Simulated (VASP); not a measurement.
Write the native input for VASP 6.6.1 that does the following.

| Item | Value |
| --- | --- |
| Task | single point |
| Functional | PBE |
| Potentials or basis | VASP PAW PBE potentials, release 64 (Cr_pv) |
| Cutoff | 520 eV |
| k mesh | 6 × 6 × 6 |
| Occupations | gaussian, width 0.1 eV |
| Spin | no spin polarisation |
| Dipole correction | no |
| Further INCAR settings | ALGO = Fast; EDIFF = 1e-06; NBANDS = 19 |

The structure of Cr lies in POSCAR:

```
Cr
1.0
    0.0000000000      2.5469361536      2.5469361536
    2.5469361536      0.0000000000      2.5469361536
    2.5469361536      2.5469361536      0.0000000000
Cr
2
Direct
    0.5000000000      0.5000000000      0.5000000000
    0.7500000000      0.7500000000      0.7500000000
```

These files were run (other wordings do the same):

INCAR

```
ALGO = Fast ; EDIFF = 1E-6
ENCUT = 520 ; GGA = PE
ISIF = 2 ; ISMEAR = 0
LASPH = T ; LCHARG = F
LREAL = F ; LWAVE = F
NBANDS = 19 ; NELM = 80
PREC = Accurate ; SIGMA = 0.1
```

KPOINTS

```
k-points
0
Gamma
  6 6 6
```

Potentials or basis: VASP PAW PBE potentials, release 64 (Cr_pv).

Command:

```console
$ cat potpaw_PBE.64/Cr_pv/POTCAR > POTCAR
$ mpirun -np 1 vasp_std > vasp.out
```

It gave:

```
Pressure               : 0.5 GPa
Band gap on the k mesh : zero (band 12 reaches 6.51 eV, above the bottom of band 13 at 6.03 eV)
```

Caveat: the run has no spin polarisation.

Wall time 16 s on 1 thread of Intel(R) Xeon(R) Platinum 8488C (Sapphire Rapids) (shared host), peak memory 0.14 GiB.
